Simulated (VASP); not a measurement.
Ta8HC4 (a cell with a defect): single point with PBEsol

The system is Ta8HC4 (a cell with a defect).

```
Ta C H
1.0
     1.54765   -2.68061    4.92108
     1.54765   -2.68061   -4.92108
     3.09530    5.36122    0.00000
Ta C H
8 4 1
Direct
  0.45995 0.20785 0.16630
  0.95845 0.70634 0.16630
  0.45983 0.20533 0.66516
  0.95817 0.70642 0.66459
  0.04094 0.29355 0.33449
  0.54262 0.79246 0.33508
  0.04083 0.29103 0.83337
  0.54233 0.79254 0.83337
  0.49948 0.49853 0.49983
  0.00129 0.00034 0.49983
  0.50124 0.49783 0.99907
  0.99955 0.00105 0.00060
  0.25034 0.74940 0.99974
```

This cell differs from its parent crystal: with an interstitial atom, then relaxed in part.

```json
{
 "Program": "VASP 6.6.1",
 "Task": "single point",
 "Functional": "PBEsol",
 "Potentials or basis": "VASP PAW PBE potentials, release 64 (Ta_pv, C, H)",
 "Cutoff": "520 eV",
 "k mesh": "5 × 5 × 5",
 "Occupations": "gaussian, width 0.1 eV",
 "Spin": "no spin polarisation"
}
```

The pressure is 1.7 GPa, the largest force is 0.044 eV/Å and the band gap on the k mesh is zero (an odd number of electrons rules out a gap without spin polarisation).

Forces on the atoms (eV/Å):
```
Ta   0.004  0.000  0.042
Ta   0.001  0.003  0.042
Ta  -0.001 -0.001  0.044
Ta  -0.002 -0.001  0.041
Ta   0.001  0.001 -0.044
Ta   0.002  0.001 -0.042
Ta  -0.004  0.000 -0.042
Ta  -0.002 -0.003 -0.042
C    0.000  0.000  0.000
C    0.000  0.000  0.000
C    0.001  0.000  0.000
C   -0.001  0.000  0.000
H    0.001  0.000  0.000
```

Stress tensor (GPa, compression positive):
```
 1.55 -0.15  0.38
-0.15  1.73  0.22
 0.38  0.22  1.89
```

Levels at points of the mesh, in eV from the Fermi level:
| k point | band 49 | band 50 | band 51 | band 52 | band 53 | band 54 | band 55 | band 56 |
| --- | --- | --- | --- | --- | --- | --- | --- | --- |
| (0.00, 0.00, 0.00) | -1.31 | -0.65 | -0.25 | 0.26 | 0.28 | 0.87 | 0.91 | 1.11 |

It took 10 min on 1 thread of Intel Xeon 8259CL, on a shared host, peak memory 0.51 GiB.

Caveat: the cell differs from its parent crystal (with an interstitial atom, then relaxed in part); the PAW data sets were made with another functional, which shifts forces and pressure a little; spin-orbit coupling is left out, which moves the levels of the heavy elements.
